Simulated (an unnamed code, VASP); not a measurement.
Eu: VASP beside the unnamed code

INCAR

```
PREC = Accurate ; ENCUT = 520
EDIFF = 1E-6 ; ISMEAR = -1
SIGMA = 0.05 ; LREAL = False
LASPH = True ; NELM = 150
ALGO = Normal ; ISIF = 2
LWAVE = False ; LCHARG = False
ISPIN = 2 ; MAGMOM = 7 7
LORBIT = 11 ; LMAXMIX = 6
GGA = PE ; NBANDS = 28
```

Contents of KPOINTS:

```
regular mesh
0
Gamma
  10 10 10
```

POSCAR

```
Eu
1.0
    4.6060000000      0.0000000000      0.0000000000
    0.0000000000      4.6060000000      0.0000000000
    0.0000000000      0.0000000000      4.6060000000
Eu
2
Direct
    0.0000000000      0.0000000000      0.0000000000
    0.5000000000      0.5000000000      0.5000000000
```

Input for the unnamed code:

```yaml
crystal:
  lattice:
    - [4.606, 0.0, 0.0]
    - [0.0, 4.606, 0.0]
    - [0.0, 0.0, 4.606]
  atoms:
    - { symbol: Eu, position: [0.0, 0.0, 0.0], spin: 7.0 }
    - { symbol: Eu, position: [0.5, 0.5, 0.5], spin: 7.0 }
magnetization:
  spin_polarized: true
kpoints:
  mp_grid: { grid: [10, 10, 10] }
scf:
  occupations: { method: fermi_dirac, width: 0.05 }
hamiltonian:
  xc: pbe
  pseudopotentials: { kind: all_electron, lapw: { basis_error: 0.0005 } }
output:
  forces: true
  stress: true
  eigenvalues: true
  populations: true
```

Alike in both runs: task single point; functional PBE; k mesh 10 × 10 × 10; occupations fermi-dirac, width 0.05 eV; collinear spin.

|  | VASP | unnamed code |
| --- | --- | --- |
| version | VASP 6.6.1 | unnamed code |
| potentials or method | VASP PAW PBE potentials, release 64 (Eu), cutoff 520 eV | all-electron LAPW, scalar-relativistic |

```csv
,VASP,unnamed code,unnamed code less VASP
gap on the k mesh at the Fermi level (eV),none,none,-
pressure (GPa),-1.9,-1.5,+0.36
net moment per atom (μB),7.37,7.37,-0.001
size of the moment on the site where the two differ most (μB),6.71,7.19,+0.488
```

Site moments also hang on the region over which each program counts them. A gap of «none» marks a metal or a gap that the smearing closes. The unnamed code ran all-electron here, and VASP with PAW potentials.

Spin-orbit coupling is off throughout.

How long it took:

- unnamed code: 90 s of wall time on 1 thread of an Intel Xeon Platinum 8259CL (Skylake/Cascade Lake), started by `dft run input.yaml --threads 1 --pin off --max-ram 3072MiB --backend cpu --events-out ev --progress --plain --runs-dir out`.

Each run was timed once on a host shared with other jobs, which can slow it. A run may also have computed things that aren't shown. The unnamed code was a development build. These times show the scale of the cost.
